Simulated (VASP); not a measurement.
# Cu (I4mm) in VASP: a series of runs

Runs on Cu. Level: PBEsol. Tasks: single point.

All numbers are computed with VASP 6.6.1; they aren't measurements. Logs are shortened: lines on timing, memory, paths and dates and some standing lists are left out, and cuts for length are marked.

### 1 The cell of the first run

Symmetry: I4mm, No. 107, tetragonal system. Conventional cell: a = 5.771 Å, b = 5.771 Å, c = 5.504 Å, α = 90.00°, β = 90.00°, γ = 90.00°. Within 3.2 Å of Cu (site symmetry 4mm) lie 14 Cu at 2.44 to 2.89 Å. Within 3.2 Å of Cu (site symmetry m) lie 14 Cu at 2.44 to 2.89 Å. Cu (site symmetry 2mm) has 14 Cu at 2.46 to 2.89 Å within 3.2 Å. Cu (site symmetry 4mm) has 14 Cu at 2.46 to 2.89 Å within 3.2 Å.

### 2 Single point, PBEsol (atom 1 (Cu) moved -0.033 Å along Cartesian [0 0 1])

Input file INCAR:

```
SYSTEM = Cu
PREC     = Accurate       ! precision mode
ENCUT    = 520            ! plane-wave cutoff, eV
EDIFF    = 1E-7           ! SCF threshold, eV
ISMEAR   = 0              ! smearing method
SIGMA    = 0.15           ! smearing width, eV
LREAL    = .FALSE.        ! projectors in reciprocal space
LASPH    = .TRUE.         ! aspherical terms in the spheres
NELM     = 80             ! most SCF steps
ALGO     = Fast           ! electronic algorithm
ISIF     = 2              ! what is computed and relaxed
LWAVE    = .FALSE.        ! write WAVECAR
LCHARG   = .FALSE.        ! write CHGCAR
GGA      = PS             ! functional
NBANDS   = 54             ! bands
```

Input file KPOINTS:

```
Automatic mesh
0
G
  12 12 12
  0 0 0
```

Input file POSCAR:

```
Cu
1.0
   -2.8855866400     -2.8855866400      2.7521629000
    2.8855866400      2.8855866400      2.7521629000
   -2.8855866400      2.8855866400     -2.7521629000
Cu
8
Direct
    0.4939502128     -0.0060497872      0.5000000000
    0.0000000000      0.0000000000      0.5000000000
    0.5000000000      0.0000000000      0.0000000000
    0.0000000000      0.0000000000      0.0000000000
    0.5000000000      0.5000000000      0.5000000000
    0.0000000000      0.5000000000      0.5000000000
    0.5000000000      0.5000000000      0.0000000000
    0.0000000000      0.5000000000      0.0000000000
```

Potentials or basis: VASP PAW PBE potentials, release 64 (Cu).

Launch:

```
cat potpaw_PBE.64/Cu/POTCAR > POTCAR
mpirun -np 1 vasp_std > vasp.out
```

OUTCAR:

```text
SYSTEM = Cu
   PREC = Accurate
   ENCUT = 520
   EDIFF = 1E-7
   ISMEAR = 0
   LREAL = .FALSE.
   LASPH = .TRUE.
   NELM = 80
   ISIF = 2
   GGA = PS

 ion  position               nearest neighbor table
   1  0.494  0.994  0.500-   2 2.44   3 2.44   5 2.44   8 2.44   2 2.48   5 2.48   3 2.48   8 2.48
                             6 2.72   6 2.79
   2  0.000  0.000  0.500-   1 2.44   4 2.46   6 2.46   7 2.46   4 2.46   6 2.46   7 2.46   1 2.48
                             5 2.75   5 2.75
   3  0.500  0.000  0.000-   1 2.44   6 2.46   7 2.46   4 2.46   7 2.46   4 2.46   6 2.46   1 2.48
                             8 2.75   8 2.75
   4  0.000  0.000  0.000-   2 2.46   3 2.46   5 2.46   8 2.46   2 2.46   8 2.46   3 2.46   5 2.46
                             7 2.75   7 2.75
   5  0.500  0.500  0.500-   1 2.44   4 2.46   6 2.46   7 2.46   7 2.46   6 2.46   4 2.46   1 2.48
                             2 2.75   2 2.75
   6  0.000  0.500  0.500-   2 2.46   3 2.46   5 2.46   8 2.46   8 2.46   2 2.46   5 2.46   3 2.46
                             1 2.72   1 2.79
   7  0.500  0.500  0.000-   2 2.46   3 2.46   5 2.46   8 2.46   5 2.46   3 2.46   8 2.46   2 2.46
                             4 2.75   4 2.75
   8  0.000  0.500  0.000-   1 2.44   4 2.46   6 2.46   7 2.46   6 2.46   4 2.46   7 2.46   1 2.48
                             3 2.75   3 2.75

  LATTYP: Found a body centered tetragonal cell.
 ALAT       =     5.7711732800
 C/A-ratio  =     0.9537620052

  Lattice vectors:

 A1 = (  -2.8855866400,  -2.8855866400,   2.7521629000)
 A2 = (   2.8855866400,   2.8855866400,   2.7521629000)
 A3 = (  -2.8855866400,   2.8855866400,  -2.7521629000)

Analysis of symmetry for initial positions (statically):
=====================================================================
 Subroutine PRICEL returns:
 Original cell was already a primitive cell.

 Routine SETGRP: Setting up the symmetry group for a
 body centered tetragonal supercell.

 Subroutine GETGRP returns: Found  8 space group operations
 (whereof  4 operations were pure point group operations)
 out of a pool of 16 trial point group operations.

The static configuration has the point symmetry C_2v.
 The point group associated with its full space group is C_4v.

Analysis of symmetry for dynamics (positions and initial velocities):
=====================================================================
 Subroutine PRICEL returns:
 Original cell was already a primitive cell.

 Routine SETGRP: Setting up the symmetry group for a
 body centered tetragonal supercell.

 Subroutine GETGRP returns: Found  8 space group operations
 (whereof  4 operations were pure point group operations)
 out of a pool of 16 trial point group operations.

The dynamic configuration has the point symmetry C_2v.
 The point group associated with its full space group is C_4v.

 Subroutine INISYM returns: Found  8 space group operations
 (whereof  4 operations are pure point group operations),
 and found     1 'primitive' translations

----------------------------------------------------------------------------------------

                                     Primitive cell

  volume of cell :      91.6648

  direct lattice vectors                    reciprocal lattice vectors
    -2.885586640 -2.885586640  2.752162900    -0.173274991  0.000000000  0.181675293
     2.885586640  2.885586640  2.752162900     0.000000000  0.173274991  0.181675293
    -2.885586640  2.885586640 -2.752162900    -0.173274991  0.173274991  0.000000000

  length of vectors
     4.922156148  4.922156148  4.922156148     0.251058030  0.251058030  0.245047843

  position of ions in fractional coordinates (direct lattice)
     0.493950213  0.993950213  0.500000000
     0.000000000  0.000000000  0.500000000
     0.500000000  1.000000000  0.000000000
     0.000000000  0.000000000  0.000000000
     0.500000000  0.500000000  0.500000000
     0.000000000  0.500000000  0.500000000
     0.500000000  0.500000000  0.000000000
     1.000000000  0.500000000  0.000000000

  ion indices of the primitive-cell ions
   primitive index   ion index
                 1           1
                 2           2
                 3           3
                 4           4
                 5           5
                 6           6
                 7           7
                 8           8

----------------------------------------------------------------------------------------

 KPOINTS: Automatic mesh

Automatic generation of k-mesh.
 Grid dimensions read from file:
 generate k-points for:   12   12   12

 Generating k-lattice:

  Cartesian coordinates                     Fractional coordinates (reciprocal lattice)
    -0.014439583  0.000000000  0.015139608     0.083333333 -0.000000000  0.000000000
     0.000000000  0.014439583  0.015139608    -0.000000000  0.083333333  0.000000000
    -0.014439583  0.014439583  0.000000000     0.000000000  0.000000000  0.083333333

  Length of vectors
     0.020921503  0.020921503  0.020420654

  Shift w.r.t. Gamma in fractional coordinates (k-lattice)
     0.000000000  0.000000000  0.000000000

 Subroutine IBZKPT returns following result:
 ===========================================

 Found    163 irreducible k-points:

 Following reciprocal coordinates:
            Coordinates               Weight
  0.000000  0.000000  0.000000      1.000000
  0.083333 -0.000000  0.000000      8.000000
  0.166667 -0.000000  0.000000      8.000000
  0.250000 -0.000000  0.000000      8.000000
  0.333333  0.000000  0.000000      8.000000
  0.416667 -0.000000  0.000000      8.000000
[... 16 lines left out ...]
  0.500000  0.166667  0.000000     16.000000
 -0.416667  0.166667 -0.000000     16.000000
 [... further k-points ...]
   k-points           NKPTS =    163   k-points in BZ     NKDIM =    163   number of bands    NBANDS=     54
   number of dos      NEDOS =    301   number of ions     NIONS =      8
   total plane-waves  NPLWV =  64000
   dimension x,y,z NGX =    40 NGY =   40 NGZ =   40
   dimension x,y,z NGXF=    80 NGYF=   80 NGZF=   80
   ions per type =               8
   NGX,Y,Z   is equivalent  to a cutoff of  13.51, 13.51, 13.51 a.u.
   NGXF,Y,Z  is equivalent  to a cutoff of  27.02, 27.02, 27.02 a.u.
 SYSTEM =  Cu
   PREC   = accura    normal or accurate (medium, high low for compatibility)
   ISTART =      0    job   : 0-new  1-cont  2-samecut
   ICHARG =      2    charge: 1-file 2-atom 10-const
   ISPIN  =      1    spin polarized calculation?
   LNONCOLLINEAR =      F non collinear calculations
   LSORBIT =      F    spin-orbit coupling
   LASPH  =      T    aspherical Exc in radial PAW
   ENCUT  =  520.0 eV  38.22 Ry    6.18 a.u.   9.15  9.15  9.15*2*pi/ulx,y,z
   NELM   =     80;   NELMIN=  2; NELMDL= -5     # of ELM steps
   EDIFF  = 0.1E-06   stopping-criterion for ELM
   LREAL  =      F    real-space projection
   EDIFFG = 0.1E-05   stopping-criterion for IOM
   NSW    =      0    number of steps for IOM
   IBRION =     -1    ionic relax: 0-MD 1-quasi-New 2-CG
   NFREE  =      0    steps in history (QN), initial steepest desc. (CG)
   ISIF   =      2    stress and relaxation
   ISYM   =      2    0-nonsym 1-usesym 2-fastsym
   POTIM  = 0.5000    time-step for ionic-motion
   TEBEG  =    0.0;   TEEND  =   0.0 temperature during run
   PSTRESS=    0.0 pullay stress
   NELECT =      88.0000    total number of electrons
   NUPDOWN=      -1.0000    fix difference up-down
   EMIN   =  10.00;   EMAX   =-10.00  energy-range for DOS
   EFERMI =   0.00;   METHOD = LEGACY
   ISMEAR =     0;   SIGMA  =   0.15  broadening in eV -4-tet -1-fermi 0-gaus
   EFERMI_NEDOS =   21; number of points for ismear=-14 and -15
   IALGO  =     68    algorithm
   IMIX   =      4    mixing-type and parameters
     AMIX     =   0.40;   BMIX     =  1.00
     AMIX_MAG =   1.60;   BMIX_MAG =  1.00
  volume/ion in A,a.u.               =      11.46        77.32
  Fermi-wavevector in a.u.,A,eV,Ry     =   1.614984  3.051878 35.486359  2.608174
  Thomas-Fermi vector in A             =   2.709805
   LORBIT       =      0    0 simple, 1 ext, 2 COOP (PROOUT), +10 PAW based schemes
   GGA     = PS    functional components
   LHFCALC =     F    Hartree Fock is set to
   AEXX    =    0.0000 exact exchange contribution
   IVDW    =     0    specifies the selected vdW correction
   LEPSILON=     F    determine dielectric tensor
   LRPA    =     F    only Hartree local field effects (RPA)
 non-spin polarized calculation
 RMM-DIIS sequential band-by-band and
 Gauss-broadening in eV      SIGMA  =   0.15
  energy-cutoff  :      520.00
  volume of cell :       91.66
 maximum number of plane-waves:      2486
 NGX is ok and might be reduce to    40

 number of electron      88.0000002 magnetization

 Free energy of the ion-electron system (eV)
  ---------------------------------------------------
  ext. energy  EPLUGINS =         0.00000000
  ---------------------------------------------------
  free energy    TOTEN  =       -34.17053778 eV

  energy without entropy =      -34.13542139  energy(sigma->0) =      -34.15297958

 E-fermi :   7.7780     XC(G=0): -13.0866

 val. band max:        7.7767915946   @ k =  -0.3333   0.3333   0.1667
 cond. band min:       7.7846357586   @ k =   0.3333   0.2500   0.0000
 fundamental gap:      0.0078441639
 Fermi energy:         7.7779932390

 k-point     1 :       0.0000    0.0000    0.0000
  band No.  band energies     occupation
      1      -1.8365      2.00000
      2       2.5354      2.00000
      3       2.5359      2.00000
      4       2.5761      2.00000
      5       2.5761      2.00000
      6       2.5765      2.00000
[... 46 lines left out ...]
     53      12.4603      0.00000
     54      15.4718      0.00000

 k-point     2 :       0.0833   -0.0000    0.0000
  band No.  band energies     occupation
      1      -1.7667      2.00000
      2       2.5510      2.00000
      3       2.5602      2.00000
      4       2.5602      2.00000
      5       2.5985      2.00000
      6       2.5991      2.00000
[... 1246 lines left out ...]
 k-point    24 :      -0.4167    0.1667   -0.0000
  band No.  band energies     occupation
      1      -0.5845      2.00000
      2       1.9655      2.00000
      3       2.2642      2.00000
      4       2.8910      2.00000
      5       3.0701      2.00000
      6       3.1521      2.00000
[... 46 lines left out ...]
     53      15.9273      0.00000
     54      16.3612      0.00000

 [... further k-points ...]

------------------------ aborting loop because EDIFF is reached ----------------------------------------

  FORCE on cell =-STRESS in cart. coord.  units (eV):
  Direction    XX          YY          ZZ          XY          YZ          ZX
  --------------------------------------------------------------------------------------
  -------------------------------------------------------------------------------------
  Total       -0.3234869     -0.3234869     -0.3994019      0.0000000      0.0000000      0.0000000
  in kB       -5.6541184     -5.6541184     -6.9810111      0.0000000      0.0000000      0.0000000
  external PRESSURE =      -6.0964160 kB  Pullay stress =       0.0000000 kB

 VOLUME and BASIS-vectors are now :
 -----------------------------------------------------------------------------
  energy-cutoff  :      520.00
  volume of cell :       91.66
      direct lattice vectors                 reciprocal lattice vectors
    -2.885586640 -2.885586640  2.752162900    -0.173274991  0.000000000  0.181675293
     2.885586640  2.885586640  2.752162900     0.000000000  0.173274991  0.181675293
    -2.885586640  2.885586640 -2.752162900    -0.173274991  0.173274991  0.000000000

 POSITION                                       TOTAL-FORCE (eV/Angst)
 -----------------------------------------------------------------------------------
      0.00000      2.88559      2.71886        -0.000000      0.000000      0.249084
     -1.44279      1.44279     -1.37608         0.063214      0.063214     -0.055000
     -1.44279     -1.44279      1.37608        -0.063214      0.063214     -0.055000
      0.00000      0.00000      0.00000        -0.000000      0.000000     -0.000512
     -1.44279      1.44279      1.37608        -0.063214     -0.063214     -0.055000
      0.00000      2.88559      0.00000        -0.000000      0.000000     -0.028059
      0.00000      0.00000      2.75216        -0.000000     -0.000000     -0.000512
      1.44279      1.44279      1.37608         0.063214     -0.063214     -0.055000
 -----------------------------------------------------------------------------------
    total drift:                                0.000001     -0.000001     -0.000009

  FREE ENERGIE OF THE ION-ELECTRON SYSTEM (eV)
  ---------------------------------------------------
  free  energy   TOTEN  =       -34.1705377812 eV

  energy  without entropy=      -34.1354213858  energy(sigma->0) =      -34.15297958
```

Wall time 9.4 min (1 thread of Intel Xeon 6975P-C (Granite Rapids), shared host); peak memory 0.63 GiB.

What came out:

```
Free energy            : -34.1705 eV
Pressure               : -0.6 GPa
Largest force          : 0.249 eV/Å
Band gap on the k mesh : zero (bands 44 and 45 overlap by 2.19 eV)
```

Forces on the atoms (eV/Å):
```
Cu   0.000  0.000  0.249
Cu   0.063  0.063 -0.055
Cu  -0.063  0.063 -0.055
Cu   0.000  0.000 -0.001
Cu  -0.063 -0.063 -0.055
Cu   0.000  0.000 -0.028
Cu   0.000  0.000 -0.001
Cu   0.063 -0.063 -0.055
```

Stress tensor (GPa, compression positive):
```
-0.57  0.00  0.00
 0.00 -0.57  0.00
 0.00  0.00 -0.70
```

Levels at points of the mesh, in eV from the Fermi level:
```csv
k point,band 40,band 41,band 42,band 43,band 44,band 45,band 46,band 47,band 48,band 49
"(0.00, 0.00, 0.00)",-1.36,-1.36,-0.94,-0.94,-0.57,-0.57,-0.57,-0.57,4.16,4.16
"(0.50, 0.00, 0.00)",-2.00,-1.45,-1.45,0.26,0.27,0.27,0.28,3.45,3.47,5.66
"(0.50, 0.50, 0.00)",-1.82,-1.48,-1.48,0.41,0.43,0.44,0.45,3.02,3.02,4.95
"(0.50, 0.50, 0.50)",-1.95,-1.44,-1.44,-1.44,-1.44,-1.07,-1.05,6.38,6.38,6.68
```

Caveat: the cell differs from its parent crystal (atom 1 (Cu) moved -0.033 Å along Cartesian [0 0 1]); the PAW data sets were made with another functional, which shifts forces and pressure a little.

(Continued in part 2 of 2.)
